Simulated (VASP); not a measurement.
Write the native input for VASP 6.6.1 that does the following.

```yaml
Task: single point
Functional: PBEsol
Potentials_or_basis: VASP PAW PBE potentials, release 64 (Cl, Se, Sb, I)
Cutoff: 500 eV
k_mesh: 3 × 3 × 3, shifted
Occupations: gaussian, width 0.0446 eV
Spin: no spin polarisation
Dipole_correction: no
Further_INCAR_settings: ALGO = Normal; EDIFF = 1e-06; NBANDS = 52
```

The structure of SbSe2I3Cl6 lies in POSCAR:

```
SbSe2I3Cl6
1.0
    7.1152690000      0.0000000000      0.0000000000
    1.1106580000      7.1169150000      0.0000000000
    0.9438510000      0.1286080000      7.6749230000
Cl Se Sb I
6 2 1 3
Direct
    0.7129700000      0.6957100000      0.4413700000
    0.2870300000      0.3042900000      0.5586300000
    0.8464800000      0.2263000000      0.4957400000
    0.1535200000      0.7737000000      0.5042600000
    0.0985900000      0.4739100000      0.1988400000
    0.9014100000      0.5260900000      0.8011600000
    0.4922300000      0.2478300000      0.9069100000
    0.5077700000      0.7521700000      0.0930900000
    0.0000000000      0.5000000000      0.5000000000
    0.6614600000      0.2313300000      0.1684200000
    0.3385400000      0.7686700000      0.8315800000
    0.0000000000      0.0000000000      0.0000000000
```

These files were run (other wordings do the same):

INCAR

```
SYSTEM = SbSe2I3Cl6
ALGO     = Normal         ! electronic algorithm
EDIFF    = 1E-6           ! SCF threshold, eV
ENCUT    = 500            ! plane-wave cutoff, eV
GGA      = PS             ! functional
GGA_COMPAT= .FALSE.      
ISIF     = 2              ! what is computed and relaxed
ISMEAR   = 0              ! smearing method
LASPH    = .TRUE.         ! aspherical terms in the spheres
LCHARG   = .TRUE.         ! write CHGCAR
LELF     = .TRUE.         ! ELF
LREAL    = .FALSE.        ! projectors in reciprocal space
LVHAR    = .TRUE.       
LWAVE    = .FALSE.        ! write WAVECAR
NBANDS   = 52             ! bands
NELM     = 120            ! most SCF steps
PREC     = Accurate       ! precision mode
SIGMA    = 0.0446         ! smearing width, eV
```

KPOINTS

```
Automatic mesh
0
Gamma
  3 3 3
  0 0.5 0
```

Potentials or basis: VASP PAW PBE potentials, release 64 (Cl, Se, Sb, I).

The run is started by

```sh
$ cat potpaw_PBE.64/Cl/POTCAR potpaw_PBE.64/Se/POTCAR potpaw_PBE.64/Sb/POTCAR potpaw_PBE.64/I/POTCAR > POTCAR
$ mpirun -np 1 vasp_std > vasp.out
```

It gave:

```json
{"Pressure": "0.5 GPa", "Largest force": "0.802 eV/Å", "Band gap on the k mesh": "zero (bands 40 and 41 overlap by 0.09 eV)"}
```

Caveat: the PAW data sets were made with another functional, which shifts forces and pressure a little; spin-orbit coupling is left out, which moves the levels of the heavy elements.

Wall time 5.7 min on 1 thread of Intel Xeon 8481C, with other jobs on the host, peak memory 0.56 GiB.
